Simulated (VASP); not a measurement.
# MgSe (Fm-3m) in VASP: notebook, part 2 of 2

VASP 6.6.1. The steps go on from the part before.

## 3. Electric field gradients, PBE

Input file INCAR:

```
PREC     = Accurate       # precision mode
ENCUT    = 520            # plane-wave cutoff, eV
EDIFF    = 1E-8           # SCF threshold, eV
ISMEAR   = -1             # smearing method
SIGMA    = 0.02           # smearing width, eV
LREAL    = F              # projectors in reciprocal space
LASPH    = T              # aspherical terms in the spheres
NELM     = 120            # most SCF steps
ALGO     = Normal         # electronic algorithm
ISIF     = 2              # what is computed and relaxed
LWAVE    = F              # write WAVECAR
LCHARG   = F              # write CHGCAR
GGA      = PE             # functional
LEFG     = T            
NBANDS   = 11             # bands
GGA_COMPAT= F
```

Input file KPOINTS:

```
regular mesh
0
Gamma
  4 4 4
```

Input file POSCAR:

```
MgSe
1.0
    0.0000000000      2.7255000000      2.7255000000
    2.7255000000      0.0000000000      2.7255000000
    2.7255000000      2.7255000000      0.0000000000
Mg Se
1 1
Direct
    0.0000000000      0.0000000000      0.0000000000
    0.5000000000      0.5000000000      0.5000000000
```

Potentials or basis: VASP PAW PBE potentials, release 64 (Mg, Se).

Started as:

```console
$ cat potpaw_PBE.64/Mg/POTCAR potpaw_PBE.64/Se/POTCAR > POTCAR
$ mpirun -np 1 vasp_std > vasp.out
```

OUTCAR:

```text
PREC = Accurate
   ENCUT = 520
   EDIFF = 1E-8
   ISMEAR = -1
   LREAL = F
   LASPH = T
   NELM = 120
   ISIF = 2
   GGA = PE

 ion  position               nearest neighbor table
   1  0.000  0.000  0.000-   2 2.73   2 2.73   2 2.73   2 2.73   2 2.73   2 2.73
   2  0.500  0.500  0.500-   1 2.73   1 2.73   1 2.73   1 2.73   1 2.73   1 2.73

  LATTYP: Found a face centered cubic cell.
 ALAT       =     5.4510000000

  Lattice vectors:

 A1 = (   0.0000000000,   2.7255000000,   2.7255000000)
 A2 = (   2.7255000000,   0.0000000000,   2.7255000000)
 A3 = (   2.7255000000,   2.7255000000,   0.0000000000)

Analysis of symmetry for initial positions (statically):
=====================================================================
 Subroutine PRICEL returns:
 Original cell was already a primitive cell.

 Routine SETGRP: Setting up the symmetry group for a
 face centered cubic supercell.

 Subroutine GETGRP returns: Found 48 space group operations
[... 280 lines left out ...]
  volume of cell :       40.49
      direct lattice vectors                 reciprocal lattice vectors
     0.000000000  2.725500000  2.725500000    -0.183452578  0.183452578  0.183452578
     2.725500000  0.000000000  2.725500000     0.183452578 -0.183452578  0.183452578
     2.725500000  2.725500000  0.000000000     0.183452578  0.183452578 -0.183452578

 POSITION                                       TOTAL-FORCE (eV/Angst)
 -----------------------------------------------------------------------------------
      0.00000      0.00000      0.00000        -0.000000     -0.000000      0.000000
      2.72550      2.72550      2.72550         0.000000      0.000000     -0.000000
 -----------------------------------------------------------------------------------
    total drift:                               -0.000000     -0.000000      0.000000

  FREE ENERGIE OF THE ION-ELECTRON SYSTEM (eV)
  ---------------------------------------------------
  free  energy   TOTEN  =        -7.4128059718 eV

  energy  without entropy=       -7.4128059718  energy(sigma->0) =       -7.41280597

 Electric field gradients (V/A^2)
---------------------------------------------------------------------
 ion       V_xx      V_yy      V_zz      V_xy      V_xz      V_yz
---------------------------------------------------------------------
   1       0.000     0.000     0.000     0.000     0.000     0.000
   2       0.000    -0.000     0.000    -0.000    -0.000    -0.000
---------------------------------------------------------------------

 Electric field gradients after diagonalization (V/A^2)
 (convention: |V_zz| > |V_xx| > |V_yy|)
----------------------------------------------------------------------
 ion       V_xx      V_yy      V_zz     asymmetry (V_yy - V_xx)/ V_zz
----------------------------------------------------------------------
   1      -0.000    -0.000     0.000       0.000
   2       0.000     0.000    -0.001       0.000
----------------------------------------------------------------------

           NMR quadrupolar parameters

 Cq : quadrupolar parameter    Cq=e*Q*V_zz/h
 eta: asymmetry parameters     (V_yy - V_xx)/ V_zz
 Q  : nuclear electric quadrupole moment in mb (millibarn)
----------------------------------------------------------------------
 ion       Cq(MHz)       eta       Q (mb)
----------------------------------------------------------------------
   1       0.000       0.000       1.000
   2      -0.000       0.000       1.000
----------------------------------------------------------------------
```

stdout:

```text
POSCAR found type information on POSCAR MgSe
 POSCAR found :  2 types and       2 ions
 scaLAPACK will be used
 LDA part: xc-table for (Slater+PW92), standard interpolation
 POSCAR, INCAR and KPOINTS ok, starting setup
 FFT: planning ... GRIDC
 FFT: planning ... GRID_SOFT
 FFT: planning ... GRID
 WAVECAR not read
 entering main loop
ion   1

ion   2
```

It took 6.5 s on 1 thread of Intel Xeon Platinum 8488C (Sapphire Rapids), shared host; peak memory 0.16 GiB.

Results:

* Free energy: -7.4128 eV
* Pressure: 2.3 GPa
* Band gap on the k mesh: 1.77 eV, indirect (least direct gap 2.58 eV)

Levels at points of the mesh, in eV from the valence-band top:
```csv
k point,band 1,band 2,band 3,band 4,band 5,band 6,band 7,band 8
"(0.00, 0.00, 0.00)",-12.94,0.00,0.00,0.00,2.58,7.39,7.39,7.39
"(0.50, 0.00, 0.00)",-11.81,-4.97,-0.58,-0.58,3.81,6.07,6.07,8.60
"(0.50, 0.50, 0.00)",-11.49,-4.28,-1.79,-1.79,1.77,3.94,11.75,12.17
```

Caveat: the k points lie up to 0.50 Å⁻¹ apart; without QUAD_EFG the Cq values of the log hold for a quadrupole moment of 1 mb, not for the nuclei. A k mesh can miss the band edges.

## 4. Electric field gradients, PBE

Input file INCAR:

```
SYSTEM = MgSe
ALGO     = Normal         ! electronic algorithm
EDIFF    = 1E-8           ! SCF threshold, eV
ENCUT    = 520            ! plane-wave cutoff, eV
GGA      = PE             ! functional
GGA_COMPAT= .False.      
ISIF     = 2              ! what is computed and relaxed
ISMEAR   = -1             ! smearing method
LASPH    = .True.         ! aspherical terms in the spheres
LCHARG   = .False.        ! write CHGCAR
LEFG     = .True.       
LREAL    = .False.        ! projectors in reciprocal space
LWAVE    = .False.        ! write WAVECAR
NBANDS   = 11             ! bands
NELM     = 120            ! most SCF steps
PREC     = Accurate       ! precision mode
SIGMA    = 0.02           ! smearing width, eV
```

Input file KPOINTS:

```
k-points
0
Gamma
  6 6 6
  0 0 0
```

POSCAR is that of step 3.

Potentials or basis: VASP PAW PBE potentials, release 64 (Mg, Se).

Started as:

```console
$ cat potpaw_PBE.64/Mg/POTCAR potpaw_PBE.64/Se/POTCAR > POTCAR
$ mpirun -np 1 vasp_std > vasp.out
```

OUTCAR:

```text
SYSTEM = MgSe
   EDIFF = 1E-8
   ENCUT = 520
   GGA = PE
   ISIF = 2
   ISMEAR = -1
   LASPH = .True.
   LREAL = .False.
   NELM = 120
   PREC = Accurate

 ion  position               nearest neighbor table
   1  0.000  0.000  0.000-   2 2.73   2 2.73   2 2.73   2 2.73   2 2.73   2 2.73
   2  0.500  0.500  0.500-   1 2.73   1 2.73   1 2.73   1 2.73   1 2.73   1 2.73

  LATTYP: Found a face centered cubic cell.
 ALAT       =     5.4510000000

  Lattice vectors:

 A1 = (   0.0000000000,   2.7255000000,   2.7255000000)
 A2 = (   2.7255000000,   0.0000000000,   2.7255000000)
 A3 = (   2.7255000000,   2.7255000000,   0.0000000000)

Analysis of symmetry for initial positions (statically):
=====================================================================
 Subroutine PRICEL returns:
 Original cell was already a primitive cell.

 Routine SETGRP: Setting up the symmetry group for a
 face centered cubic supercell.

[... 402 lines left out ...]
      direct lattice vectors                 reciprocal lattice vectors
     0.000000000  2.725500000  2.725500000    -0.183452578  0.183452578  0.183452578
     2.725500000  0.000000000  2.725500000     0.183452578 -0.183452578  0.183452578
     2.725500000  2.725500000  0.000000000     0.183452578  0.183452578 -0.183452578

 POSITION                                       TOTAL-FORCE (eV/Angst)
 -----------------------------------------------------------------------------------
      0.00000      0.00000      0.00000        -0.000000     -0.000000      0.000000
      2.72550      2.72550      2.72550         0.000000      0.000000     -0.000000
 -----------------------------------------------------------------------------------
    total drift:                               -0.000000     -0.000000      0.000000

  FREE ENERGIE OF THE ION-ELECTRON SYSTEM (eV)
  ---------------------------------------------------
  free  energy   TOTEN  =        -7.4785429860 eV

  energy  without entropy=       -7.4785429860  energy(sigma->0) =       -7.47854299

 Electric field gradients (V/A^2)
---------------------------------------------------------------------
 ion       V_xx      V_yy      V_zz      V_xy      V_xz      V_yz
---------------------------------------------------------------------
   1       0.000    -0.000     0.000     0.000     0.000     0.000
   2       0.000     0.000    -0.000    -0.000    -0.000    -0.000
---------------------------------------------------------------------

 Electric field gradients after diagonalization (V/A^2)
 (convention: |V_zz| > |V_xx| > |V_yy|)
----------------------------------------------------------------------
 ion       V_xx      V_yy      V_zz     asymmetry (V_yy - V_xx)/ V_zz
----------------------------------------------------------------------
   1      -0.000    -0.000     0.000       0.000
   2       0.000     0.000    -0.001       0.000
----------------------------------------------------------------------

           NMR quadrupolar parameters

 Cq : quadrupolar parameter    Cq=e*Q*V_zz/h
 eta: asymmetry parameters     (V_yy - V_xx)/ V_zz
 Q  : nuclear electric quadrupole moment in mb (millibarn)
----------------------------------------------------------------------
 ion       Cq(MHz)       eta       Q (mb)
----------------------------------------------------------------------
   1       0.000       0.000       1.000
   2      -0.000       0.000       1.000
----------------------------------------------------------------------
```

Run time: 11 s. Hardware: 1 thread of Intel Xeon Platinum 8488C (Sapphire Rapids), shared host; peak memory 0.16 GiB.

What came out:

* Free energy: -7.4785 eV
* Pressure: 1.9 GPa
* Band gap on the k mesh: 1.80 eV, indirect (least direct gap 2.60 eV)

Caveat: without QUAD_EFG the Cq values of the log hold for a quadrupole moment of 1 mb, not for the nuclei.

## 5. Overview

```csv
k mesh,gap on the mesh (eV),pressure (GPa)
2 × 2 × 2,1.45,8.7
4 × 4 × 4,1.77,2.3
6 × 6 × 6,1.80,1.9
```

Alike in all rows: task electric field gradients; level PBE; potentials or basis VASP PAW PBE potentials, release 64 (Mg, Se); no spin polarisation; cell as given; cutoff (eV) 520; smearing fermi-dirac 0.02 eV.

Caveats: some runs use coarse meshes.

Absolute energies hang on the potentials; compare differences alone.
